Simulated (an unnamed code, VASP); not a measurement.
## Two plane-wave programs on TiAu

Contents of INCAR:

```
ALGO     = Normal         # electronic algorithm
DIPOL    = 0.5 0.5 0.289
EDIFF    = 1E-6           # SCF threshold, eV
ENCUT    = 400            # plane-wave cutoff, eV
GGA      = PS             # functional
GGA_COMPAT= False        
IDIPOL   = 3            
ISIF     = 2              # what is computed and relaxed
ISMEAR   = 0              # smearing method
LASPH    = True           # aspherical terms in the spheres
LCHARG   = False          # write CHGCAR
LDIPOL   = True         
LREAL    = False          # projectors in reciprocal space
LWAVE    = False          # write WAVECAR
NBANDS   = 44             # bands
NELM     = 120            # most SCF steps
NELMDL   = -8           
PREC     = Accurate       # precision mode
SIGMA    = 0.1            # smearing width, eV
```

Contents of KPOINTS:

```
k-points
0
Gamma
  8 6 1
```

The input POSCAR:

```
TiAu
1.0
    3.2178355169      0.0000000000      0.0000000000
    0.0000000000      4.5507066295      0.0000000000
    0.0000000000      0.0000000000     21.6153473242
Ti Au
3 3
Direct
    0.5000000000      0.0000000000      0.1850537000
    0.5000000000      0.5000000000      0.2826949716
    0.5000000000      0.0000000000      0.3985754749
    0.0000000000      0.5000000000      0.1850537000
    0.0000000000      0.0000000000      0.2985299544
    0.0000000000      0.5000000000      0.3861430528
```

Input for the unnamed code:

```yaml
crystal:
  lattice:
    - [3.2178355169, 0.0, 0.0]
    - [0.0, 4.5507066295, 0.0]
    - [0.0, 0.0, 21.6153473242]
  atoms:
    - { symbol: Ti, position: [0.5, 0.0, 0.1850537] }
    - { symbol: Au, position: [0.0, 0.5, 0.1850537] }
    - { symbol: Ti, position: [0.5, 0.5, 0.2826949716] }
    - { symbol: Au, position: [0.0, 0.0, 0.2985299544] }
    - { symbol: Ti, position: [0.5, 0.0, 0.3985754749] }
    - { symbol: Au, position: [0.0, 0.5, 0.3861430528] }
basis:
  ecutwfc: 420
kpoints:
  mp_grid: { grid: [8, 6, 1] }
hamiltonian:
  xc: pbesol
scf:
  occupations: { method: gaussian, width: 0.1 }
output:
  forces: true
  eigenvalues: true
efield:
  axis: 3
  dipole_correction: true
  ramp_width: 0.04
```

Alike in both runs: task single point; functional PBEsol; k mesh 8 × 6 × 1; occupations gaussian, width 0.1 eV; no spin polarisation.

|  | VASP | unnamed code |
| --- | --- | --- |
| version | VASP 6.6.1 | unnamed code |
| potentials or method | VASP PAW PBE potentials, release 64 (Ti_sv, Au) | scalar-relativistic, plane waves, PAW |
| plane-wave cutoff (eV) | 400 | 420 |
| valence electrons in the cell | 69 | 93 |

```csv
,VASP,unnamed code,unnamed code less VASP
gap on the k mesh at the Fermi level (eV),none,none,-
rms of the force components (eV/Å),0.101,0.100,-0.0012
```

VASP's potentials were made for PBE, not for PBEsol. A gap of «none» marks a metal or a gap that the smearing closes. With one functional, cell and mesh, what is left measures potentials, basis and numerics. VASP's potentials hold 69 valence electrons a cell and the unnamed code's 93, so a difference there can come from the potentials and not from the codes.

Neither program's run includes spin-orbit coupling.

Time and hardware:

|  | unnamed code | VASP |
| --- | --- | --- |
| wall time | 52 s | not given |
| run on | 1 thread | 1 core |
| processor | Intel Xeon at 2.5 GHz (Skylake/Cascade Lake) | Intel Xeon Platinum 8488C (Sapphire Rapids) |
| launch command | `dft run input.yaml --threads 1 --pin off --max-ram 3072MiB --backend cpu --events-out ev --progress --plain --runs-dir out` | `mpirun -np 1 vasp_std > vasp.out` |

Each time is that of a single run on a host shared with other jobs, which can slow it. A time includes anything else that the run computed. The unnamed code was a development build.
